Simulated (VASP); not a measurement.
# In3SbAs2 (P3m1) in VASP: settings compared

The runs below take In3SbAs2 through single point, relaxation of cell and atoms, with r2SCAN, PBE.

Program: VASP 6.6.1. These are calculated values, not measurements. Logs are shortened: lines on timing, memory, paths and dates and some standing lists are left out, and cuts for length are marked.

## Step 1: The cell of the first run

Symmetry: P3m1, No. 156, trigonal system. Conventional cell: a = 4.428 Å, b = 4.428 Å, c = 10.857 Å, α = 90.00°, β = 90.00°, γ = 120.00°. Within 3.5 Å of As (site symmetry 3m) lie 4 In at 2.64 to 2.69 Å. Within 3.5 Å of As (site symmetry 3m) lie 4 In at 2.65 to 2.69 Å. Within 3.7 Å of Sb (site symmetry 3m) lie 4 In at 2.77 to 2.83 Å. In (site symmetry 3m) has 4 As at 2.65 to 2.69 Å within 3.5 Å. In (site symmetry 3m) has 3 As at 2.69 Å and 1 Sb at 2.83 Å within 3.5 Å. In (site symmetry 3m) has 1 As at 2.64 Å and 3 Sb at 2.77 Å within 3.5 Å.

## Step 2: Single point, r2SCAN

POSCAR

```
In3SbAs2
1.0
    4.4278068155      0.0000000000      0.0000000000
   -2.2139034078      3.8345931853      0.0000000000
    0.0000000000      0.0000000000     10.8567377940
As Sb In
2 1 3
Direct
    0.0000000000      0.0000000000      0.0070224502
    0.3333333333      0.6666666667      0.3273449660
    0.6666666667      0.3333333333      0.6648219420
    0.3333333333      0.6666666667      0.0830474251
    0.6666666667      0.3333333333      0.4037784456
    0.0000000000      0.0000000000      0.7639847711
```

INCAR.step1

```
SYSTEM = In3SbAs2
  PREC = Accurate
  ENCUT = 520
  ISMEAR = -1
  SIGMA = 0.02
  LREAL = .FALSE.
  LASPH = .TRUE.
  NELM = 100
  NBANDS = 36
  GGA = PE
  ALGO = Normal
  EDIFF = 1E-4
  LWAVE = .TRUE.
  LCHARG = .FALSE.
```

INCAR.step2

```
SYSTEM = In3SbAs2
  PREC = Accurate
  ENCUT = 520
  EDIFF = 1E-6
  ISMEAR = -1
  SIGMA = 0.02
  LREAL = .FALSE.
  LASPH = .TRUE.
  NELM = 100
  ALGO = Normal
  ISIF = 2
  LWAVE = .FALSE.
  LCHARG = .FALSE.
  METAGGA = R2SCAN
  LMIXTAU = .TRUE.
  NBANDS = 36
  ISTART = 1
```

KPOINTS

```
regular mesh
0
G
  6 6 2
  0 0 0
```

Potentials or basis: VASP PAW PBE potentials, release 64 (As, Sb, In_d).

The run is started by

```console
> cat potpaw_PBE.64/As/POTCAR potpaw_PBE.64/Sb/POTCAR potpaw_PBE.64/In_d/POTCAR > POTCAR
> cp INCAR.step1 INCAR
> mpirun -np 1 vasp_std > vasp.out
> cp INCAR.step2 INCAR
> mpirun -np 1 vasp_std > vasp.out
```

OUTCAR:

```text
SYSTEM = In3SbAs2
   PREC = Accurate
   ENCUT = 520
   EDIFF = 1E-6
   ISMEAR = -1
   LREAL = .FALSE.
   LASPH = .TRUE.
   NELM = 100
   ISIF = 2
   METAGGA = R2SCAN
   ISTART = 1

 ion  position               nearest neighbor table
   1  0.000  0.000  0.007-   6 2.64   4 2.69   4 2.69   4 2.69
   2  0.333  0.667  0.327-   4 2.65   5 2.69   5 2.69   5 2.69
   3  0.667  0.333  0.665-   6 2.77   6 2.77   6 2.77   5 2.83
   4  0.333  0.667  0.083-   2 2.65   1 2.69   1 2.69   1 2.69
   5  0.667  0.333  0.404-   2 2.69   2 2.69   2 2.69   3 2.83
   6  0.000  0.000  0.764-   1 2.64   3 2.77   3 2.77   3 2.77

  LATTYP: Found a hexagonal cell.
 ALAT       =     4.4278068155
 C/A-ratio  =     2.4519447768

  Lattice vectors:

 A1 = (   4.4278068155,   0.0000000000,   0.0000000000)
 A2 = (  -2.2139034078,   3.8345931853,   0.0000000000)
 A3 = (   0.0000000000,   0.0000000000,  10.8567377940)

Analysis of symmetry for initial positions (statically):
=====================================================================
 Subroutine PRICEL returns:
 Original cell was already a primitive cell.

 Routine SETGRP: Setting up the symmetry group for a
 hexagonal supercell.

 Subroutine GETGRP returns: Found  6 space group operations
 (whereof  6 operations were pure point group operations)
 out of a pool of 24 trial point group operations.

The static configuration has the point symmetry C_3v.

Analysis of symmetry for dynamics (positions and initial velocities):
=====================================================================
 Subroutine PRICEL returns:
 Original cell was already a primitive cell.

 Routine SETGRP: Setting up the symmetry group for a
 hexagonal supercell.

 Subroutine GETGRP returns: Found  6 space group operations
 (whereof  6 operations were pure point group operations)
 out of a pool of 24 trial point group operations.

The dynamic configuration has the point symmetry C_3v.

 Subroutine INISYM returns: Found  6 space group operations
 (whereof  6 operations are pure point group operations),
 and found     1 'primitive' translations

----------------------------------------------------------------------------------------

                                     Primitive cell

  volume of cell :     184.3348

[... 84 lines left out ...]
   NELM   =    100;   NELMIN=  2; NELMDL=  0     # of ELM steps
   EDIFF  = 0.1E-05   stopping-criterion for ELM
   LREAL  =      F    real-space projection
   EDIFFG = 0.1E-04   stopping-criterion for IOM
   NSW    =      0    number of steps for IOM
   IBRION =     -1    ionic relax: 0-MD 1-quasi-New 2-CG
   NFREE  =      0    steps in history (QN), initial steepest desc. (CG)
   ISIF   =      2    stress and relaxation
   ISYM   =      2    0-nonsym 1-usesym 2-fastsym
   POTIM  = 0.5000    time-step for ionic-motion
   TEBEG  =    0.0;   TEEND  =   0.0 temperature during run
   PSTRESS=    0.0 pullay stress
   NELECT =      54.0000    total number of electrons
   NUPDOWN=      -1.0000    fix difference up-down
   EMIN   =  10.00;   EMAX   =-10.00  energy-range for DOS
   EFERMI =   0.00;   METHOD = LEGACY
   ISMEAR =    -1;   SIGMA  =   0.02  broadening in eV -4-tet -1-fermi 0-gaus
   EFERMI_NEDOS =   21; number of points for ismear=-14 and -15
   IALGO  =     38    algorithm
   IMIX   =      4    mixing-type and parameters
     AMIX     =   0.40;   BMIX     =  1.00
     AMIX_MAG =   1.60;   BMIX_MAG =  1.00
  volume/ion in A,a.u.               =      30.72       207.33
  Fermi-wavevector in a.u.,A,eV,Ry     =   1.087269  2.054640 16.084178  1.182154
  Thomas-Fermi vector in A             =   2.223424
   LORBIT       =      0    0 simple, 1 ext, 2 COOP (PROOUT), +10 PAW based schemes
   METAGGA = R2SCAN    functional components
   LHFCALC =     F    Hartree Fock is set to
   AEXX    =    0.0000 exact exchange contribution
   IVDW    =     0    specifies the selected vdW correction
   LEPSILON=     F    determine dielectric tensor
   LRPA    =     F    only Hartree local field effects (RPA)
 non-spin polarized calculation
  energy-cutoff  :      520.00
  volume of cell :      184.33
 maximum number of plane-waves:      5008
 NGX is ok and might be reduce to    36
   NGX = 17   NGY = 17   NGZ = 41

 number of electron      54.0000015 magnetization

 Free energy of the ion-electron system (eV)
  ---------------------------------------------------
  ext. energy  EPLUGINS =         0.00000000
  ---------------------------------------------------
  free energy    TOTEN  =      -124.71710793 eV

  energy without entropy =     -124.71629447  energy(sigma->0) =     -124.71670120

 E-fermi :   4.4755     XC(G=0):  -9.3595

 val. band max:        4.4750305537   @ k =   0.0000   0.0000   0.0000
 cond. band min:       4.9485068696   @ k =   0.0000   0.0000   0.5000
 fundamental gap:      0.4734763159
 Fermi energy:         4.4755464263

 k-point     1 :       0.0000    0.0000    0.0000
  band No.  band energies     occupation
      1     -10.8497      2.00000
      2     -10.7915      2.00000
      3     -10.7593      2.00000
      4     -10.7593      2.00000
      5     -10.7325      2.00000
      6     -10.7325      2.00000
[... 535 lines left out ...]
     35       9.5221      0.00000
     36      10.4984      0.00000

------------------------ aborting loop because EDIFF is reached ----------------------------------------

  FORCE on cell =-STRESS in cart. coord.  units (eV):
  Direction    XX          YY          ZZ          XY          YZ          ZX
  --------------------------------------------------------------------------------------
  -------------------------------------------------------------------------------------
  Total       -0.0073592     -0.0073592     -0.0043648      0.0000000      0.0000000     -0.0000000
  in kB       -0.0639637     -0.0639637     -0.0379370      0.0000000      0.0000000     -0.0000000
  external PRESSURE =      -0.0552881 kB  Pullay stress =       0.0000000 kB

 VOLUME and BASIS-vectors are now :
 -----------------------------------------------------------------------------
  energy-cutoff  :      520.00
  volume of cell :      184.33
      direct lattice vectors                 reciprocal lattice vectors
     4.427806816  0.000000000  0.000000000     0.225845445  0.130391928  0.000000000
    -2.213903408  3.834593185  0.000000000     0.000000000  0.260783857  0.000000000
     0.000000000  0.000000000 10.856737794     0.000000000  0.000000000  0.092108700

 POSITION                                       TOTAL-FORCE (eV/Angst)
 -----------------------------------------------------------------------------------
      0.00000      0.00000      0.07624        -0.000000      0.000000     -0.001656
     -0.00000      2.55640      3.55390        -0.000000      0.000000     -0.002035
      2.21390      1.27820      7.21780        -0.000000     -0.000000      0.001974
     -0.00000      2.55640      0.90162        -0.000000     -0.000000      0.001865
      2.21390      1.27820      4.38372         0.000000      0.000000     -0.001526
      0.00000      0.00000      8.29438         0.000000      0.000000      0.001379
 -----------------------------------------------------------------------------------
    total drift:                                0.000005     -0.000003     -0.000367

  FREE ENERGIE OF THE ION-ELECTRON SYSTEM (eV)
  ---------------------------------------------------
  free  energy   TOTEN  =      -124.7171079260 eV

  energy  without entropy=     -124.7162944685  energy(sigma->0) =     -124.71670120
```

OUTCAR.step1:

```text
SYSTEM = In3SbAs2
   PREC = Accurate
   ENCUT = 520
   ISMEAR = -1
   LREAL = .FALSE.
   LASPH = .TRUE.
[... 770 lines left out ...]
     -0.00000      2.55640      0.90162         0.000000      0.000000     -0.021817
      2.21390      1.27820      4.38372        -0.000000      0.000000      0.016552
      0.00000      0.00000      8.29438         0.000000     -0.000000     -0.002996
 -----------------------------------------------------------------------------------
    total drift:                                0.000000     -0.000000      0.000304

  FREE ENERGIE OF THE ION-ELECTRON SYSTEM (eV)
  ---------------------------------------------------
  free  energy   TOTEN  =       -22.2035209258 eV

  energy  without entropy=      -22.2027096444  energy(sigma->0) =      -22.20311529
```

OSZICAR.step1:

```text
N       E                     dE             d eps       ncg     rms          rms(c)
DAV:   1     0.482103584662E+03    0.48210E+03   -0.24298E+04  1008   0.163E+03
DAV:   2     0.332939871012E+02   -0.44881E+03   -0.43782E+03  1008   0.404E+02
DAV:   3    -0.200193954861E+02   -0.53313E+02   -0.52227E+02  1204   0.157E+02
DAV:   4    -0.227335990390E+02   -0.27142E+01   -0.27023E+01  1212   0.364E+01
DAV:   5    -0.228421982399E+02   -0.10860E+00   -0.10857E+00  1452   0.716E+00    0.759E+00
DAV:   6    -0.222442611147E+02    0.59794E+00   -0.10341E+00  1332   0.116E+01    0.417E+00
DAV:   7    -0.222045616253E+02    0.39699E-01   -0.62114E-01  1552   0.481E+00    0.102E+00
DAV:   8    -0.222008246507E+02    0.37370E-02   -0.77505E-02  1444   0.275E+00    0.526E-01
DAV:   9    -0.222023200760E+02   -0.14954E-02   -0.92712E-03  1308   0.654E-01    0.313E-01
DAV:  10    -0.222031757402E+02   -0.85566E-03   -0.16085E-03  1208   0.243E-01    0.127E-01
DAV:  11    -0.222034989960E+02   -0.32326E-03   -0.43856E-04  1092   0.122E-01    0.273E-02
DAV:  12    -0.222035209258E+02   -0.21930E-04   -0.46276E-05   840   0.634E-02
   1 F= -.22203521E+02 E0= -.22203115E+02  d E =-.811281E-03
```

It took 8.4 min on 1 thread of Intel Xeon Platinum 8259CL at 2.50GHz (Skylake/Cascade Lake), shared host; peak memory 0.41 GiB.

Results:

* Free energy: -124.7171 eV
* Pressure: 0.0 GPa
* Band gap on the k mesh: zero (filled and empty bands touch)

Forces in eV/Å, atoms in the order of the input:
```
As   0.000  0.000 -0.002
As   0.000  0.000 -0.002
Sb   0.000  0.000  0.002
In   0.000  0.000  0.002
In   0.000  0.000 -0.002
In   0.000  0.000  0.001
```

Levels at points of the mesh, in eV from the Fermi level:
| k point | band 25 | band 26 | band 27 | band 28 | band 29 | band 30 |
| --- | --- | --- | --- | --- | --- | --- |
| (0.00, 0.00, 0.00) | -0.52 | -0.33 | 0.00 | 0.00 | 0.51 | 1.69 |
| (0.50, 0.00, 0.00) | -2.38 | -1.87 | -1.35 | 1.41 | 1.73 | 1.82 |
| (0.00, 0.00, 0.50) | -0.89 | -0.10 | -0.10 | 0.47 | 0.67 | 1.94 |
| (0.50, 0.00, 0.50) | -2.15 | -1.27 | -1.14 | 0.73 | 1.64 | 2.08 |

Caveat: semilocal functionals underestimate gaps, so a narrow gap can read as zero; the PAW data sets were made with another functional, which shifts forces and pressure a little; spin-orbit coupling is left out, which moves the levels of the heavy elements.

(Continued in part 2 of 3.)
